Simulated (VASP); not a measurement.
A run of VASP 6.6.1 is set up as follows.

The input INCAR:

```
PREC = Accurate ; ENCUT = 520
EDIFF = 1E-6 ; ISMEAR = -1
SIGMA = 0.05 ; LREAL = Auto
LASPH = T ; NELM = 60
ALGO = Normal ; ISIF = 2
LWAVE = F ; LCHARG = F
GGA = CA ; NBANDS = 180
```

KPOINTS

```
Automatic mesh
0
Gamma
  2 2 2
```

The input POSCAR:

```
Ba7Ti8O24
1.0
    7.9682000000      0.0000000000      0.0000000000
    0.0000000000      5.6741000000      5.6916000000
    0.0000000000     -5.6741000000      5.6916000000
Ba Ti O
7 8 24
Direct
    0.0000000000      0.0041656457      0.0045440317
    0.0000000000      0.0038309966      0.5038309966
    0.5000000000      0.5044702720      0.0044702720
    0.0000000000      0.5045440317      0.5041656457
    0.5000000000      0.0034791175      0.0032225130
    0.5000000000      0.0040299740      0.5040299740
    0.5000000000      0.5032225130      0.5034791175
    0.2455838207      0.2663752247      0.2560061794
    0.2451185964      0.2655065359      0.7655065359
    0.2461389021      0.7579549687      0.2579549687
    0.2455838207      0.7560061794      0.7663752247
    0.7544161793      0.2663752247      0.2560061794
    0.7548814036      0.2655065359      0.7655065359
    0.7538610979      0.7579549687      0.2579549687
    0.7544161793      0.7560061794      0.7663752247
    0.0000000000      0.2417882032      0.2502753642
    0.2493448960      0.2465675394      0.4889895975
    0.2549363721      0.4924620507      0.2512611554
    0.0000000000      0.2427142631      0.7427142631
    0.2545377877      0.2425303235      0.9925201017
    0.2545377877      0.4925201017      0.7425303235
    0.0000000000      0.7503398869      0.2503398869
    0.2496888883      0.7456140197      0.4890135016
    0.2496888883      0.9890135016      0.2456140197
    0.0000000000      0.7502753642      0.7417882032
    0.2549363721      0.7512611554      0.9924620507
    0.2493448960      0.9889895975      0.7465675394
    0.5000000000      0.2459425234      0.2450320707
    0.7506551040      0.2465675394      0.4889895975
    0.7450636279      0.4924620507      0.2512611554
    0.5000000000      0.2459930424      0.7459930424
    0.7454622123      0.2425303235      0.9925201017
    0.7454622123      0.4925201017      0.7425303235
    0.5000000000      0.7454495221      0.2454495221
    0.7503111117      0.7456140197      0.4890135016
    0.7503111117      0.9890135016      0.2456140197
    0.5000000000      0.7450320707      0.7459425234
    0.7450636279      0.7512611554      0.9924620507
    0.7506551040      0.9889895975      0.7465675394
```

Potentials or basis: VASP PAW LDA potentials, release 64 (Ba_sv, Ti_sv, O).

Launch:

```bash
$ cat potpaw_LDA.64/Ba_sv/POTCAR potpaw_LDA.64/Ti_sv/POTCAR potpaw_LDA.64/O/POTCAR > POTCAR
$ mpirun -np 1 vasp_std > vasp.out
```

Estimate the band gap on the k mesh.

zero (bands 155 and 156 overlap by 0.47 eV).

Estimate the largest force.

0.155 eV/Å.

Stress tensor (GPa, compression positive):
```
-7.00  0.00  0.00
 0.00 -4.54  0.00
 0.00  0.00 -4.35
```

Caveat: the k points lie up to 0.39 Å⁻¹ apart; spin-orbit coupling is left out, which moves the levels of the heavy elements; semilocal functionals often make such compounds metallic where correlation or magnetic order opens a gap, which also shifts bond lengths.

Timing: the LDA single point behind this (39 atoms in its input) needed 17 min (wall time) on one MPI rank of Intel Xeon Platinum 8259CL (Skylake/Cascade Lake). The host was shared, so the time is rough.
